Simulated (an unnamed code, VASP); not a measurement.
**Two plane-wave programs on AlN**

```
Al N
1.0
     0.00000    2.01887    2.01887
     2.01887    0.00000    2.01887
     2.01887    2.01887    0.00000
Al N
1 1
Direct
  0.00000 0.00000 0.00000
  0.50000 0.50000 0.50000
```

Alike in both runs: task single point; functional HF; k mesh 6 × 6 × 6; no spin polarisation.

```csv
,VASP,unnamed code
version,VASP 6.6.1,unnamed code
potentials or method,"VASP PAW PBE potentials, release 64 (Al, N)",plane waves
plane-wave cutoff (eV),520,420
occupations,"gaussian, width 0.01 eV",fixed
valence electrons in the cell,8,8
```

|  | VASP | unnamed code | unnamed code less VASP |
| --- | --- | --- | --- |
| gap on the k mesh at the Fermi level (eV) | 9.84 | 14.06 | +4.219 |
| pressure (GPa) | -2.6 | -3.5 | -0.88 |

VASP's potentials were made for PBE, not for HF. One of these differences is far larger than is usual between the two programs; its cause wasn't traced. The unnamed code's warnings: stress exchange threshold loose, stress scf threshold loose.

The k mesh is coarse, so the values compare programs but aren't converged.

Time and hardware:

- unnamed code: 5.1 s of wall time on 4 threads (processor not recorded), started by `dft run input.yaml --threads 4 --pin off --max-ram 3686MiB --backend cpu --events-out ev --progress --plain --runs-dir out`.

Each run was timed once on a shared host, so it is rough. A run may also have computed things that aren't shown. The unnamed code was a development build. These times show the scale of the cost.
